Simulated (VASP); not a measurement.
# YBe (Fm-3m) in VASP: further runs, part 2 of 2

VASP 6.6.1. Earlier steps stand in the parts before.

## 3. Relaxation of cell and atoms, PBE

This run uses another cell than the first one, of 16.99 Å³/atom.

INCAR

```
ALGO = Normal
EDIFF = 1E-7
EDIFFG = -0.01
ENCUT = 600
GGA = PE
GGA_COMPAT = F
IBRION = 2
ISIF = 3
ISMEAR = -1
LASPH = T
LCHARG = F
LREAL = F
LWAVE = F
NELM = 120
NELMIN = 4
NSW = 60
PREC = Accurate
SIGMA = 0.1
```

KPOINTS

```
k-points
0
Gamma
  6 6 6
```

POSCAR

```
YBe
1.0
    0.0000000000      2.5709130000      2.5709130000
    2.5709130000      0.0000000000      2.5709130000
    2.5709130000      2.5709130000      0.0000000000
Be Y
1 1
Direct
    0.5000000000      0.5000000000      0.5000000000
    0.0000000000      0.0000000000      0.0000000000
```

Potentials or basis: VASP PAW PBE potentials, release 64 (Be, Y_sv).

Run with:

```sh
$ cat potpaw_PBE.64/Be/POTCAR potpaw_PBE.64/Y_sv/POTCAR > POTCAR
$ mpirun -np 1 vasp_std > vasp.out
```

OUTCAR:

```text
EDIFF = 1E-7
   EDIFFG = -0.01
   ENCUT = 600
   GGA = PE
   IBRION = 2
   ISIF = 3
   ISMEAR = -1
   LASPH = T
   LREAL = F
   NELM = 120
   NELMIN = 4
   NSW = 60
   PREC = Accurate

 ion  position               nearest neighbor table
   1  0.500  0.500  0.500-   2 2.57   2 2.57   2 2.57   2 2.57   2 2.57   2 2.57
   2  0.000  0.000  0.000-   1 2.57   1 2.57   1 2.57   1 2.57   1 2.57   1 2.57

  LATTYP: Found a face centered cubic cell.
 ALAT       =     5.1418260000

  Lattice vectors:

 A1 = (   0.0000000000,   2.5709130000,   2.5709130000)
 A2 = (   2.5709130000,   0.0000000000,   2.5709130000)
 A3 = (   2.5709130000,   2.5709130000,   0.0000000000)

Analysis of symmetry for initial positions (statically):
=====================================================================
 Subroutine PRICEL returns:
 Original cell was already a primitive cell.

 Routine SETGRP: Setting up the symmetry group for a
 face centered cubic supercell.

 Subroutine GETGRP returns: Found 48 space group operations
 (whereof 48 operations were pure point group operations)
 out of a pool of 48 trial point group operations.

The static configuration has the point symmetry O_h .

Analysis of symmetry for dynamics (positions and initial velocities):
=====================================================================
 Subroutine PRICEL returns:
 Original cell was already a primitive cell.

 Routine SETGRP: Setting up the symmetry group for a
 face centered cubic supercell.

 Subroutine GETGRP returns: Found 48 space group operations
 (whereof 48 operations were pure point group operations)
 out of a pool of 48 trial point group operations.

The dynamic configuration has the point symmetry O_h .

 Subroutine INISYM returns: Found 48 space group operations
 (whereof 48 operations are pure point group operations),
 and found     1 'primitive' translations

----------------------------------------------------------------------------------------

                                     Primitive cell

  volume of cell :      33.9854

  direct lattice vectors                    reciprocal lattice vectors
     0.000000000  2.570913000  2.570913000    -0.194483438  0.194483438  0.194483438
[... 89 lines left out ...]
   NUPDOWN=      -1.0000    fix difference up-down
   EMIN   =  10.00;   EMAX   =-10.00  energy-range for DOS
   EFERMI =   0.00;   METHOD = LEGACY
   ISMEAR =    -1;   SIGMA  =   0.10  broadening in eV -4-tet -1-fermi 0-gaus
   EFERMI_NEDOS =   21; number of points for ismear=-14 and -15
   IALGO  =     38    algorithm
   IMIX   =      4    mixing-type and parameters
     AMIX     =   0.40;   BMIX     =  1.00
     AMIX_MAG =   1.60;   BMIX_MAG =  1.00
  volume/ion in A,a.u.               =      16.99       114.67
  Fermi-wavevector in a.u.,A,eV,Ry     =   1.188389  2.245729 19.215074  1.412268
  Thomas-Fermi vector in A             =   2.324519
   LORBIT       =      0    0 simple, 1 ext, 2 COOP (PROOUT), +10 PAW based schemes
   GGA     = PE    functional components
   LHFCALC =     F    Hartree Fock is set to
   AEXX    =    0.0000 exact exchange contribution
   IVDW    =     0    specifies the selected vdW correction
   LEPSILON=     F    determine dielectric tensor
   LRPA    =     F    only Hartree local field effects (RPA)
 conjugate gradient relaxation of ions
 non-spin polarized calculation
  energy-cutoff  :      600.00
  volume of cell :       33.99
 maximum number of plane-waves:      1158
 NGX is ok and might be reduce to    30

--------------------------------------- Ionic step        1  -------------------------------------------

 number of electron      12.9999999 magnetization

 Free energy of the ion-electron system (eV)
  ---------------------------------------------------
  ext. energy  EPLUGINS =         0.00000000
  ---------------------------------------------------
  free energy    TOTEN  =        -8.45310084 eV

  energy without entropy =       -8.37462871  energy(sigma->0) =       -8.41386478

 E-fermi :   4.0550     XC(G=0): -10.4579

 val. band max:        4.0284251360   @ k =   0.5000   0.5000   0.0000
 cond. band min:       4.1242101618   @ k =   0.3333   0.3333   0.0000
 fundamental gap:      0.0957850258
 Fermi energy:         4.0550429275

 k-point     1 :       0.0000    0.0000    0.0000
  band No.  band energies     occupation
      1     -37.0902      2.00000
      2     -16.9461      2.00000
      3     -16.9461      2.00000
      4     -16.9461      2.00000
      5      -2.0355      2.00000
      6       6.3174      0.00000
      7       6.3174      0.00000
      8       6.3174      0.00000
      9       7.9065      0.00000
     10       7.9065      0.00000
[... 336 lines left out ...]
--------------------------------------- Ionic step        5  -------------------------------------------

 number of electron      13.0000001 magnetization

 Free energy of the ion-electron system (eV)
  ---------------------------------------------------
  ext. energy  EPLUGINS =         0.00000000
  ---------------------------------------------------
  free energy    TOTEN  =        -9.30870969 eV

  energy without entropy =       -9.23755024  energy(sigma->0) =       -9.27312997

 E-fermi :   2.5986     XC(G=0):  -9.3082

 val. band max:        2.5778081384   @ k =   0.5000   0.5000   0.0000
 cond. band min:       2.6812164461   @ k =   0.5000   0.0000   0.0000
 fundamental gap:      0.1034083077
 Fermi energy:         2.5986200258

 k-point     1 :       0.0000    0.0000    0.0000
  band No.  band energies     occupation
      1     -39.7124      2.00000
      2     -19.6084      2.00000
      3     -19.6084      2.00000
      4     -19.6084      2.00000
      5      -3.0211      2.00000
      6       4.4923      0.00000
      7       4.4923      0.00000
      8       4.4923      0.00000
      9       5.5264      0.00000
     10       5.5264      0.00000
[... 222 lines left out ...]
  FREE ENERGIE OF THE ION-ELECTRON SYSTEM (eV)
  ---------------------------------------------------
  free  energy   TOTEN  =        -9.3087096945 eV

  energy  without entropy=       -9.2375502430  energy(sigma->0) =       -9.27312997

 reached required accuracy - stopping structural energy minimisation
```

OSZICAR:

```text
N       E                     dE             d eps       ncg     rms          rms(c)
DAV:   1     0.339185226716E+02    0.33919E+02   -0.72934E+03   320   0.134E+03
DAV:   2    -0.687666615673E+01   -0.40795E+02   -0.39547E+02   364   0.225E+02
DAV:   3    -0.890844827625E+01   -0.20318E+01   -0.20046E+01   482   0.362E+01
[... 56 lines left out ...]
DAV:   4    -0.930869636349E+01   -0.30117E-04   -0.55327E-05   356   0.718E-02    0.247E-02
DAV:   5    -0.930870640124E+01   -0.10038E-04   -0.39936E-05   500   0.321E-02    0.849E-03
DAV:   6    -0.930870896844E+01   -0.25672E-05   -0.15086E-06   466   0.963E-03    0.398E-03
DAV:   7    -0.930870963763E+01   -0.66919E-06   -0.53339E-07   400   0.492E-03    0.103E-03
DAV:   8    -0.930870969451E+01   -0.56883E-07   -0.21576E-08   186   0.124E-03
   5 F= -.93087097E+01 E0= -.92731300E+01  d E =-.428503E-04
```

Run time: 79 s. Hardware: 1 thread of Intel Xeon (Emerald Rapids), shared host; peak memory 0.18 GiB.

Results:

```yaml
Free_energy: -9.3087 eV
Relaxed_volume: 22.96 Å³/atom
Relaxed_cell: a = 4.020 Å, b = 4.020 Å, c = 4.020 Å, α = 60.00°, β = 60.00°, γ = 60.00°
Space_group_after_relaxing_to_0.1_Å: Fm-3m (No. 225)
Energy_gained_by_relaxing: 427.8 meV/atom
Ionic_steps: 5
Pressure_after_relaxing: 0.0 GPa
Band_gap_on_the_k_mesh: zero (an odd number of electrons rules out a gap without spin polarisation)
```

Step by step:
```tsv
step	energy change (eV)	largest force (eV/Å)	pressure (GPa)	volume (Å³)
1	0.0000	0.0000	28.67	33.99
2	-0.7657	0.0000	-4.97	51.24
3	-0.8555	0.0000	0.19	45.78
4	-0.8556	0.0000	-0.13	46.04
5	-0.8556	0.0000	0.01	45.92
```

Final structure:
```
Be Y
1.0
     0.00000    2.84226    2.84226
     2.84226    0.00000    2.84226
     2.84226    2.84226    0.00000
Be Y
1 1
Direct
  0.50000 0.50000 0.50000
  0.00000 0.00000 0.00000
```

Levels at points of the mesh, in eV from the Fermi level:
```
           k point  band 2  band 3  band 4  band 5  band 6  band 7  band 8  band 9  band 10
(0.00, 0.00, 0.00)  -22.21  -22.21  -22.21   -5.62    1.89    1.89    1.89    2.93     2.93
(0.50, 0.00, 0.00)  -22.41  -22.23  -22.23   -2.64   -2.20    0.08    0.08    4.21     4.21
(0.50, 0.50, 0.00)  -22.39  -22.28  -22.28   -3.17   -0.65   -0.02    2.21    2.21     3.96
```

Caveat: the volume moved by over 15 % at a fixed basis, so the end points are rough.

## 4. Relaxation of cell and atoms, PBE, collinear spin, zero start

This run uses another cell than the first one, of 16.99 Å³/atom.

INCAR

```
SYSTEM = YBe
PREC = Accurate ; ENCUT = 600
EDIFF = 1E-7 ; ISMEAR = 0
SIGMA = 0.0636 ; LREAL = .False.
LASPH = .True. ; NELM = 200
ALGO = Normal ; ISIF = 3
LWAVE = .False. ; LCHARG = .False.
ISPIN = 2 ; MAGMOM = 0 0
LORBIT = 11 ; LMAXMIX = 4
GGA = PE ; IBRION = 2
NSW = 60 ; EDIFFG = -0.01
GGA_COMPAT = .False. ; NELMIN = 4
```

KPOINTS

```
regular mesh
0
Gamma
  6 6 6
  0 0 0
```

POSCAR is that of step 3.

Run with:

```sh
$ cat potpaw_PBE.64/Be/POTCAR potpaw_PBE.64/Y_sv/POTCAR > POTCAR
$ mpirun -np 1 vasp_std > vasp.out
```

Wall time 96 s (1 thread of Intel Xeon 8481C, shared host); peak memory 0.21 GiB.

The run converged. Its results:

```yaml
Free_energy: -9.2774 eV
Relaxed_volume: 22.95 Å³/atom
Relaxed_cell: a = 4.019 Å, b = 4.019 Å, c = 4.019 Å, α = 60.00°, β = 60.00°, γ = 60.00°
Space_group_after_relaxing_to_0.1_Å: Fm-3m (No. 225)
Energy_gained_by_relaxing: 431.3 meV/atom
Ionic_steps: 5
Pressure_after_relaxing: 0.0 GPa
Net_moment: 0.00 μB per cell
Valence_electrons_inside_the_program's_atomic_spheres: Be 0.93; Y 9.44
```

The path:
```csv
step,energy change (eV),largest force (eV/Å),pressure (GPa),volume (Å³)
1,0.0000,0.0000,28.97,33.99
2,-0.7644,0.0000,-5.19,51.45
3,-0.8626,0.0000,0.20,45.76
4,-0.8626,0.0000,-0.13,46.02
5,-0.8627,0.0000,0.01,45.90
```

Final structure:
```
Be Y
1.0
     0.00000    2.84186    2.84186
     2.84186    0.00000    2.84186
     2.84186    2.84186    0.00000
Be Y
1 1
Direct
  0.50000 0.50000 0.50000
  0.00000 0.00000 0.00000
```

Levels at points of the mesh, in eV from the Fermi level:
Spin up:
| k point | band 4 | band 5 | band 6 | band 7 | band 8 | band 9 |
| --- | --- | --- | --- | --- | --- | --- |
| (0.00, 0.00, 0.00) | -22.16 | -5.56 | 1.95 | 1.95 | 1.95 | 2.98 |
| (0.50, 0.00, 0.00) | -22.18 | -2.59 | -2.14 | 0.14 | 0.14 | 4.27 |
| (0.50, 0.50, 0.00) | -22.23 | -3.11 | -0.60 | 0.04 | 2.27 | 2.27 |
Spin down:
```csv
k point,band 3,band 4,band 5,band 6,band 7,band 8,band 9,band 10
"(0.00, 0.00, 0.00)",-22.16,-22.16,-5.56,1.95,1.95,1.95,2.98,2.98
"(0.50, 0.00, 0.00)",-22.18,-22.18,-2.59,-2.14,0.14,0.14,4.27,4.27
"(0.50, 0.50, 0.00)",-22.23,-22.23,-3.11,-0.60,0.04,2.27,2.27,4.02
```

Caveat: the volume moved by over 15 % at a fixed basis, so the end points are rough; no moment was typed at the start, so none could form.

## 5. The runs side by side

```csv
task,spin,cell,smearing,gap on the mesh (eV),pressure (GPa),moment (μB),relaxed volume (Å³/atom)
single point,"non-collinear, zero start, SOC","a = 4.019 Å, angles 60.0°, 2 atoms",gaussian 0.0636 eV,-,0.0,0.00,-
relaxation of cell and atoms,off,"relaxed from a = 3.636 Å, angles 60.0°, 2 atoms",fermi-dirac 0.1 eV,none,0.0,-,22.96
relaxation of cell and atoms,"collinear, zero start","relaxed from a = 3.636 Å, angles 60.0°, 2 atoms",gaussian 0.0636 eV,none,0.0,0.00,22.95
```

Alike in all rows: level PBE; potentials or basis VASP PAW PBE potentials, release 64 (Be, Y_sv); k mesh 6 × 6 × 6; cutoff (eV) 600.

Caveats: the volume moved by over 15 % at a fixed basis, so the end points are rough (at least some runs); no moment was typed at the start, so none could form (at least some runs).

Absolute energies hang on the potentials; compare differences alone.

The gap in the log of VASP goes by the Fermi energy; the results here count the filled bands.